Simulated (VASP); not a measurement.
# Zr: single point with BLYP

The system is Zr.

```xyz
2
Lattice="3.2320 0.0000 0.0000 -1.6160 2.7990 0.0000 0.0000 0.0000 5.1470" Properties=species:S:1:pos:R:3 pbc="T T T"
Zr    0.0000    1.8660    1.2868
Zr    1.6160    0.9330    3.8603
```

* Program: VASP 6.6.1
* Task: single point
* Functional: BLYP
* Potentials or basis: VASP PAW PBE potentials, release 64 (Zr_sv)
* Cutoff: 500 eV
* k mesh: 10 × 10 × 6
* Occupations: fermi-dirac, width 0.15 eV
* Spin: no spin polarisation
* Dipole correction: no
* Further INCAR settings: ALGO = Normal; EDIFF = 1e-06; NBANDS = 19

- Pressure: 3.9 GPa
- Band gap on the k mesh: zero (bands 12 and 13 overlap by 1.00 eV)

Stress tensor (GPa, compression positive):
```
3.46 0.00 0.00
0.00 3.46 0.00
0.00 0.00 4.74
```

Levels at points of the mesh, in eV from the Fermi level:
| k point | band 9 | band 10 | band 11 | band 12 | band 13 | band 14 | band 15 | band 16 |
| --- | --- | --- | --- | --- | --- | --- | --- | --- |
| (0.00, 0.00, 0.00) | -5.45 | -2.95 | 0.85 | 0.85 | 1.00 | 1.43 | 1.52 | 1.52 |
| (0.50, 0.00, 0.00) | -2.51 | -2.41 | -2.06 | -0.03 | 0.54 | 0.84 | 1.49 | 4.80 |
| (0.00, 0.00, 0.50) | -3.76 | -3.76 | 0.10 | 0.10 | 0.75 | 0.75 | 0.75 | 0.75 |
| (0.50, 0.00, 0.50) | -2.76 | -2.76 | -1.03 | -1.03 | 1.82 | 1.82 | 2.20 | 2.20 |

Run time: 36 s on 1 thread of Intel Xeon 8481C, on a shared host, peak memory 0.18 GiB.

Caveat: the cell stands under pressure; the PAW data sets were made with another functional, which shifts forces and pressure a little.
